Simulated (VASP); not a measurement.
# W3N4 (Pm-3m) in VASP: relaxation of cell and atoms with r2SCAN+U

Aim: the relaxation of cell and atoms of W3N4 with r2SCAN+U.

Program: VASP 6.6.1. These are calculated values, not measurements. Logs are shortened: lines on timing, memory, paths and dates and some standing lists are left out, and cuts for length are marked.

### Step 1. The cell of the first run

The structure is cubic, space group Pm-3m (No. 221). Conventional cell: a = 4.167 Å, b = 4.167 Å, c = 4.167 Å, α = 90.00°, β = 90.00°, γ = 90.00°. Within 2.8 Å of N (site symmetry m-3m) lie 6 W at 2.08 Å. N (site symmetry 4/mmm) has 4 W at 2.08 Å within 2.8 Å. Within 2.8 Å of W (site symmetry 4/mmm) lie 6 N at 2.08 Å.

### Step 2. Relaxation of cell and atoms, r2SCAN+U

File POSCAR:

```
W3N4
1.0
    4.1667600000      0.0000000000      0.0000000000
    0.0000000000      4.1667600000      0.0000000000
    0.0000000000      0.0000000000      4.1667600000
N W
4 3
Direct
    0.5000000000      0.5000000000      0.5000000000
    0.5000000000      0.0000000000      0.0000000000
    0.0000000000      0.5000000000      0.0000000000
    0.0000000000      0.0000000000      0.5000000000
    0.5000000000      0.5000000000      0.0000000000
    0.0000000000      0.5000000000      0.5000000000
    0.5000000000      0.0000000000      0.5000000000
```

File INCAR.step1:

```
SYSTEM = W3N4
PREC = Accurate
ENCUT = 600
ISMEAR = -1
SIGMA = 0.1083
LREAL = .FALSE.
LASPH = .TRUE.
NELM = 150
LMAXMIX = 4
LDAU = .TRUE.
LDAUTYPE = 2
LDAUL = -1 2
LDAUU = 0 2.56
LDAUJ = 0 0
GGA = PE
ALGO = Normal
EDIFF = 1E-4
LWAVE = .TRUE.
LCHARG = .FALSE.
KPAR = 4
```

File INCAR.step2:

```
SYSTEM = W3N4
PREC = Accurate
ENCUT = 600
EDIFF = 1E-7
ISMEAR = -1
SIGMA = 0.1083
LREAL = .FALSE.
LASPH = .TRUE.
NELM = 150
ALGO = Normal
ISIF = 3
LWAVE = .FALSE.
LCHARG = .FALSE.
LMAXMIX = 4
LDAU = .TRUE.
LDAUTYPE = 2
LDAUL = -1 2
LDAUU = 0 2.56
LDAUJ = 0 0
LDAUPRINT = 1
METAGGA = R2SCAN
LMIXTAU = .TRUE.
IBRION = 2
NSW = 100
EDIFFG = -0.03
ISTART = 1
KPAR = 4
```

File KPOINTS:

```
Automatic mesh
0
G
  8 8 8
  0 0 0
```

Potentials or basis: VASP PAW PBE potentials, release 64 (N, W_sv).

Run with:

```bash
$ cat potpaw_PBE.64/N/POTCAR potpaw_PBE.64/W_sv/POTCAR > POTCAR
$ cp INCAR.step1 INCAR
$ mpirun -np 4 vasp_std > vasp.out
$ cp INCAR.step2 INCAR
$ mpirun -np 4 vasp_std > vasp.out
```

OUTCAR:

```text
SYSTEM = W3N4
   PREC = Accurate
   ENCUT = 600
   EDIFF = 1E-7
   ISMEAR = -1
   LREAL = .FALSE.
   LASPH = .TRUE.
   NELM = 150
   ISIF = 3
   METAGGA = R2SCAN
   IBRION = 2
   NSW = 100
   EDIFFG = -0.03
   ISTART = 1

 ion  position               nearest neighbor table
   1  0.500  0.500  0.500-   5 2.08   6 2.08   7 2.08   5 2.08   7 2.08   6 2.08
   2  0.500  0.000  0.000-   5 2.08   7 2.08   7 2.08   5 2.08
   3  0.000  0.500  0.000-   5 2.08   6 2.08   6 2.08   5 2.08
   4  0.000  0.000  0.500-   6 2.08   7 2.08   6 2.08   7 2.08
   5  0.500  0.500  0.000-   1 2.08   2 2.08   3 2.08   1 2.08   2 2.08   3 2.08   6 2.95   7 2.95
                             7 2.95   7 2.95   7 2.95   6 2.95   6 2.95   6 2.95
   6  0.000  0.500  0.500-   1 2.08   3 2.08   4 2.08   3 2.08   4 2.08   1 2.08   5 2.95   7 2.95
                             7 2.95   5 2.95   5 2.95   7 2.95   5 2.95   7 2.95
   7  0.500  0.000  0.500-   1 2.08   2 2.08   4 2.08   2 2.08   1 2.08   4 2.08   5 2.95   6 2.95
                             5 2.95   6 2.95   5 2.95   5 2.95   6 2.95   6 2.95

  LATTYP: Found a simple cubic cell.
 ALAT       =     4.1667600000

  Lattice vectors:

 A1 = (   4.1667600000,   0.0000000000,   0.0000000000)
 A2 = (   0.0000000000,   4.1667600000,   0.0000000000)
 A3 = (   0.0000000000,   0.0000000000,   4.1667600000)

Analysis of symmetry for initial positions (statically):
=====================================================================
 Subroutine PRICEL returns:
 Original cell was already a primitive cell.

 Routine SETGRP: Setting up the symmetry group for a
 simple cubic supercell.

 Subroutine GETGRP returns: Found 48 space group operations
 (whereof 48 operations were pure point group operations)
 out of a pool of 48 trial point group operations.

The static configuration has the point symmetry O_h .

Analysis of symmetry for dynamics (positions and initial velocities):
=====================================================================
 Subroutine PRICEL returns:
 Original cell was already a primitive cell.

 Routine SETGRP: Setting up the symmetry group for a
 simple cubic supercell.

 Subroutine GETGRP returns: Found 48 space group operations
 (whereof 48 operations were pure point group operations)
 out of a pool of 48 trial point group operations.

The dynamic configuration has the point symmetry O_h .

 Subroutine INISYM returns: Found 48 space group operations
 (whereof 48 operations are pure point group operations),
 and found     1 'primitive' translations

----------------------------------------------------------------------------------------

                                     Primitive cell

  volume of cell :      72.3428

  direct lattice vectors                    reciprocal lattice vectors
     4.166760000  0.000000000  0.000000000     0.239994624  0.000000000  0.000000000
     0.000000000  4.166760000  0.000000000     0.000000000  0.239994624  0.000000000
     0.000000000  0.000000000  4.166760000     0.000000000  0.000000000  0.239994624

  length of vectors
     4.166760000  4.166760000  4.166760000     0.239994624  0.239994624  0.239994624

  position of ions in fractional coordinates (direct lattice)
     0.500000000  0.500000000  0.500000000
     0.500000000  0.000000000  0.000000000
     0.000000000  0.500000000  0.000000000
     0.000000000  0.000000000  0.500000000
     0.500000000  0.500000000  0.000000000
     0.000000000  0.500000000  0.500000000
     0.500000000  0.000000000  0.500000000

  ion indices of the primitive-cell ions
   primitive index   ion index
                 1           1
                 2           2
                 3           3
                 4           4
                 5           5
                 6           6
                 7           7

----------------------------------------------------------------------------------------

 KPOINTS: Automatic mesh

Automatic generation of k-mesh.
 Grid dimensions read from file:
 generate k-points for:    8    8    8

 Generating k-lattice:

  Cartesian coordinates                     Fractional coordinates (reciprocal lattice)
     0.029999328  0.000000000  0.000000000     0.125000000  0.000000000  0.000000000
     0.000000000  0.029999328  0.000000000     0.000000000  0.125000000  0.000000000
     0.000000000  0.000000000  0.029999328     0.000000000  0.000000000  0.125000000

  Length of vectors
     0.029999328  0.029999328  0.029999328

  Shift w.r.t. Gamma in fractional coordinates (k-lattice)
     0.000000000  0.000000000  0.000000000

 Subroutine IBZKPT returns following result:
 ===========================================

 Found     35 irreducible k-points:

 Following reciprocal coordinates:
            Coordinates               Weight
  0.000000  0.000000  0.000000      1.000000
  0.125000  0.000000  0.000000      6.000000
  0.250000  0.000000  0.000000      6.000000
  0.375000  0.000000  0.000000      6.000000
  0.500000  0.000000  0.000000      3.000000
  0.125000  0.125000  0.000000     12.000000
[... 16 lines left out ...]
  0.375000  0.375000  0.125000     24.000000
  0.500000  0.375000  0.125000     24.000000
 [... further k-points ...]
   k-points           NKPTS =     35   k-points in BZ     NKDIM =     35   number of bands    NBANDS=     37
   number of dos      NEDOS =    301   number of ions     NIONS =      7
   total plane-waves  NPLWV =  46656
   dimension x,y,z NGX =    36 NGY =   36 NGZ =   36
   dimension x,y,z NGXF=    72 NGYF=   72 NGZF=   72
   ions per type =               4   3
   NGX,Y,Z   is equivalent  to a cutoff of  14.36, 14.36, 14.36 a.u.
   NGXF,Y,Z  is equivalent  to a cutoff of  28.73, 28.73, 28.73 a.u.
 SYSTEM =  W3N4
   PREC   = accura    normal or accurate (medium, high low for compatibility)
   ISTART =      1    job   : 0-new  1-cont  2-samecut
   ICHARG =      0    charge: 1-file 2-atom 10-const
   ISPIN  =      1    spin polarized calculation?
   LNONCOLLINEAR =      F non collinear calculations
   LSORBIT =      F    spin-orbit coupling
   LASPH  =      T    aspherical Exc in radial PAW
   ENCUT  =  600.0 eV  44.10 Ry    6.64 a.u.   8.32  8.32  8.32*2*pi/ulx,y,z
   NELM   =    150;   NELMIN=  2; NELMDL=  0     # of ELM steps
   EDIFF  = 0.1E-06   stopping-criterion for ELM
   LREAL  =      F    real-space projection
   EDIFFG = -.3E-01   stopping-criterion for IOM
   NSW    =    100    number of steps for IOM
   IBRION =      2    ionic relax: 0-MD 1-quasi-New 2-CG
   NFREE  =      1    steps in history (QN), initial steepest desc. (CG)
   ISIF   =      3    stress and relaxation
   ISYM   =      2    0-nonsym 1-usesym 2-fastsym
   POTIM  = 0.5000    time-step for ionic-motion
   TEBEG  =    0.0;   TEEND  =   0.0 temperature during run
   PSTRESS=    0.0 pullay stress
   NELECT =      62.0000    total number of electrons
   NUPDOWN=      -1.0000    fix difference up-down
   EMIN   =  10.00;   EMAX   =-10.00  energy-range for DOS
   EFERMI =   0.00;   METHOD = LEGACY
   ISMEAR =    -1;   SIGMA  =   0.11  broadening in eV -4-tet -1-fermi 0-gaus
   EFERMI_NEDOS =   21; number of points for ismear=-14 and -15
   IALGO  =     38    algorithm
   IMIX   =      4    mixing-type and parameters
     AMIX     =   0.40;   BMIX     =  1.00
     AMIX_MAG =   1.60;   BMIX_MAG =  1.00
  volume/ion in A,a.u.               =      10.33        69.74
  Fermi-wavevector in a.u.,A,eV,Ry     =   1.555035  2.938591 32.900719  2.418135
  Thomas-Fermi vector in A             =   2.659035
   LORBIT       =      0    0 simple, 1 ext, 2 COOP (PROOUT), +10 PAW based schemes
 LDA+U is selected, type is set to LDAUTYPE =  2
   angular momentum for each species LDAUL =    -1    2
   U (eV)           for each species LDAUU =   0.0  2.6
   J (eV)           for each species LDAUJ =   0.0  0.0
   METAGGA = R2SCAN    functional components
   LHFCALC =     F    Hartree Fock is set to
   AEXX    =    0.0000 exact exchange contribution
   IVDW    =     0    specifies the selected vdW correction
   LEPSILON=     F    determine dielectric tensor
   LRPA    =     F    only Hartree local field effects (RPA)
 conjugate gradient relaxation of ions
 non-spin polarized calculation
  energy-cutoff  :      600.00
  volume of cell :       72.34
 maximum number of plane-waves:      2469
 NGX is ok and might be reduce to    36
   NGX = 17   NGY = 17   NGZ = 17

--------------------------------------- Ionic step        1  -------------------------------------------

 number of electron      62.0000012 magnetization

 Free energy of the ion-electron system (eV)
  ---------------------------------------------------
  ext. energy  EPLUGINS =         0.00000000
  ---------------------------------------------------
  free energy    TOTEN  =      -182.81126204 eV

  energy without entropy =     -182.66427442  energy(sigma->0) =     -182.73776823

------------------------ aborting loop because EDIFF is reached ----------------------------------------

  FORCE on cell =-STRESS in cart. coord.  units (eV):
  Direction    XX          YY          ZZ          XY          YZ          ZX
  --------------------------------------------------------------------------------------
  -------------------------------------------------------------------------------------
  Total        7.1584257      7.1584257      7.1584257     -0.0000000     -0.0000000      0.0000000
  in kB      158.5377332    158.5377332    158.5377332     -0.0000000     -0.0000000      0.0000000
  external PRESSURE =     158.5377332 kB  Pullay stress =       0.0000000 kB
[... 26 lines left out ...]
  energy  without entropy=     -182.6642744156  energy(sigma->0) =     -182.73776823

--------------------------------------- Ionic step        2  -------------------------------------------

 number of electron      61.9999993 magnetization

 E-fermi :   9.1556     XC(G=0): -13.3215

 val. band max:        9.1555551621   @ k =   0.1250   0.1250   0.0000
 cond. band min:       9.1631892190   @ k =   0.0000   0.0000   0.0000
 fundamental gap:      0.0076340569
 Fermi energy:         9.1556429648

 k-point     1 :       0.0000    0.0000    0.0000
  band No.  band energies     occupation
      1     -69.1613      2.00000
      2     -69.1208      2.00000
      3     -69.1208      2.00000
      4     -32.8801      2.00000
      5     -32.8801      2.00000
      6     -32.8801      2.00000
[... 1120 lines left out ...]
  o =  0.2754  v =  0.0000  0.0000 -0.5000  0.0000 -0.8660  0.0000  0.0000  0.0000  0.0000  0.0000      0.0000  0.0000  0.0000  0.0000  0.0000  0.0000  0.0000  0.0000  0.0000  0.0000
  o =  0.2754  v =  0.0000  0.0000  0.0000  0.0000  0.0000  0.0000  0.0000 -0.5000  0.0000 -0.8660      0.0000  0.0000  0.0000  0.0000  0.0000  0.0000  0.0000  0.0000  0.0000  0.0000
  o =  0.2954  v =  0.0000  0.0000  0.0000  0.0000  0.0000  0.0000  0.0000 -0.8660 -0.0000  0.5000      0.0000  0.0000  0.0000  0.0000  0.0000  0.0000  0.0000  0.0000  0.0000  0.0000
  o =  0.2954  v =  0.0000  0.0000 -0.8660 -0.0000  0.5000  0.0000  0.0000  0.0000  0.0000  0.0000      0.0000  0.0000  0.0000  0.0000  0.0000  0.0000  0.0000  0.0000  0.0000  0.0000
  o =  0.3382  v =  0.0000  0.0000 -0.0000  1.0000  0.0000  0.0000  0.0000  0.0000  0.0000  0.0000      0.0000  0.0000  0.0000  0.0000  0.0000  0.0000  0.0000  0.0000  0.0000  0.0000
  o =  0.3382  v =  0.0000  0.0000  0.0000  0.0000  0.0000  0.0000  0.0000 -0.0000  1.0000  0.0000      0.0000  0.0000  0.0000  0.0000  0.0000  0.0000  0.0000  0.0000  0.0000  0.0000
  o =  0.3705  v =  0.0000  1.0000  0.0000 -0.0000  0.0000  0.0000  0.0000  0.0000  0.0000  0.0000      0.0000  0.0000  0.0000  0.0000  0.0000  0.0000  0.0000  0.0000  0.0000  0.0000
  o =  0.3705  v =  0.0000  0.0000  0.0000  0.0000  0.0000  0.0000  1.0000  0.0000 -0.0000  0.0000      0.0000  0.0000  0.0000  0.0000  0.0000  0.0000  0.0000  0.0000  0.0000  0.0000
  o =  0.3705  v =  1.0000  0.0000  0.0000  0.0000  0.0000  0.0000  0.0000  0.0000  0.0000  0.0000      0.0000  0.0000  0.0000  0.0000  0.0000  0.0000  0.0000  0.0000  0.0000  0.0000
  o =  0.3705  v =  0.0000  0.0000  0.0000  0.0000  0.0000  1.0000  0.0000  0.0000  0.0000  0.0000      0.0000  0.0000  0.0000  0.0000  0.0000  0.0000  0.0000  0.0000  0.0000  0.0000

--------------------------------------- Ionic step        4  -------------------------------------------

 number of electron      62.0000013 magnetization

 Free energy of the ion-electron system (eV)
  ---------------------------------------------------
  ext. energy  EPLUGINS =         0.00000000
  ---------------------------------------------------
  free energy    TOTEN  =      -182.95421265 eV

  energy without entropy =     -182.80101569  energy(sigma->0) =     -182.87761417

 E-fermi :  10.6675     XC(G=0): -13.9656

 val. band max:       10.6575792724   @ k =   0.3750   0.3750   0.1250
 cond. band min:      10.6733789349   @ k =   0.5000   0.1250   0.1250
 fundamental gap:      0.0157996625
 Fermi energy:        10.6674788269

 k-point     1 :       0.0000    0.0000    0.0000
  band No.  band energies     occupation
      1     -67.5912      2.00000
      2     -67.5233      2.00000
      3     -67.5233      2.00000
      4     -31.4952      2.00000
      5     -31.4952      2.00000
      6     -31.4952      2.00000
[... 985 lines left out ...]
  FREE ENERGIE OF THE ION-ELECTRON SYSTEM (eV)
  ---------------------------------------------------
  free  energy   TOTEN  =      -182.9542126512 eV

  energy  without entropy=     -182.8010156949  energy(sigma->0) =     -182.87761417

 reached required accuracy - stopping structural energy minimisation
```

It took 10 min on 4 MPI ranks of Oxide Virtual Turin-like, shared host; peak memory 0.27 GiB.

Results:

```yaml
Free_energy: -182.9542 eV
Relaxed_volume: 10.76 Å³/atom
Relaxed_cell: a = 4.224 Å, b = 4.224 Å, c = 4.224 Å, α = 90.00°, β = 90.00°, γ = 90.00°
Space_group_after_relaxing_to_0.1_Å: Pm-3m (No. 221)
Energy_gained_by_relaxing: 20.4 meV/atom
Ionic_steps: 4
Pressure_after_relaxing: 0.0 GPa
Band_gap_on_the_k_mesh: zero (bands 31 and 32 overlap by 2.29 eV)
```

Step by step:
| step | energy change (eV) | largest force (eV/Å) | pressure (GPa) | volume (Å³) |
| --- | --- | --- | --- | --- |
| 1 | 0.0000 | 0.0000 | 15.85 | 72.34 |
| 2 | 0.6902 | 0.0000 | -29.45 | 83.59 |
| 3 | -0.1427 | 0.0000 | -0.58 | 75.46 |
| 4 | -0.1430 | 0.0000 | -0.03 | 75.35 |

Final structure:
```yaml
crystal:
  lattice:
    - [4.22365, 0.00000, 0.00000]
    - [0.00000, 4.22365, 0.00000]
    - [0.00000, 0.00000, 4.22365]
  atoms:
    - { symbol: N, position: [0.50000, 0.50000, 0.50000] }
    - { symbol: N, position: [0.50000, 0.00000, 0.00000] }
    - { symbol: N, position: [0.00000, 0.50000, 0.00000] }
    - { symbol: N, position: [0.00000, 0.00000, 0.50000] }
    - { symbol: W, position: [0.50000, 0.50000, 0.00000] }
    - { symbol: W, position: [0.00000, 0.50000, 0.50000] }
    - { symbol: W, position: [0.50000, 0.00000, 0.50000] }
```

Eigenvalues of the final occupation matrices:
```tsv
site	spin	trace	eigenvalues
site 5 d	1	1.65	0.28 0.30 0.34 0.37 0.37
site 5 d	2	1.65	0.28 0.30 0.34 0.37 0.37
site 6 d	1	1.65	0.28 0.30 0.34 0.37 0.37
site 6 d	2	1.65	0.28 0.30 0.34 0.37 0.37
site 7 d	1	1.65	0.28 0.30 0.34 0.37 0.37
site 7 d	2	1.65	0.28 0.30 0.34 0.37 0.37
```

Caveat: the PAW data sets were made with another functional, which shifts forces and pressure a little; spin-orbit coupling is left out, which moves the levels of the heavy elements; U without spin polarisation on a metal has little footing. Zero-point motion and thermal expansion aren't in these numbers.
